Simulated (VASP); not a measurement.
A run of VASP 6.6.1 is set up as follows.

INCAR

```
SYSTEM = Li2Se
PREC = Accurate ; ENCUT = 750
EDIFF = 1E-6 ; ISMEAR = -1
SIGMA = 0.05 ; LREAL = .FALSE.
LASPH = .TRUE. ; NELM = 120
ALGO = Normal ; ISIF = 2
LWAVE = .FALSE. ; LCHARG = .FALSE.
GGA = PS ; NBANDS = 13
GGA_COMPAT = .FALSE.
```

KPOINTS

```
Automatic mesh
0
G
  8 8 8
  0 0 0
```

Contents of POSCAR:

```
Li2Se
1.0
    0.0000000000      3.0613874993      3.0613874993
    3.0613874993      0.0000000000      3.0613874993
    3.0613874993      3.0613874993      0.0000000000
Se Li
1 2
Direct
    0.0000000000      0.0000000000      0.0000000000
    0.7500000000      0.7500000000      0.7500000000
    0.2500000000      0.2500000000      0.2500000000
```

Potentials or basis: VASP PAW PBE potentials, release 64 (Se, Li_sv).

Command:

```bash
$ cat potpaw_PBE.64/Se/POTCAR potpaw_PBE.64/Li_sv/POTCAR > POTCAR
$ mpirun -np 1 vasp_std > vasp.out
```

Problem. What does it give for the band gap on the k mesh?

Solution. 2.88 eV, indirect (least direct gap 3.01 eV).

Problem. What does it give for the pressure?

Solution. -2.6 GPa.

Caveat: the PAW data sets were made with another functional, which shifts forces and pressure a little. A hybrid or GW would open this gap; PBEsol tends to underestimate it.

The PBEsol single point behind this (3 atoms in its input) took 23 s of wall time on one MPI rank of Intel Xeon 6975P-C (Granite Rapids). The host was shared with other jobs.
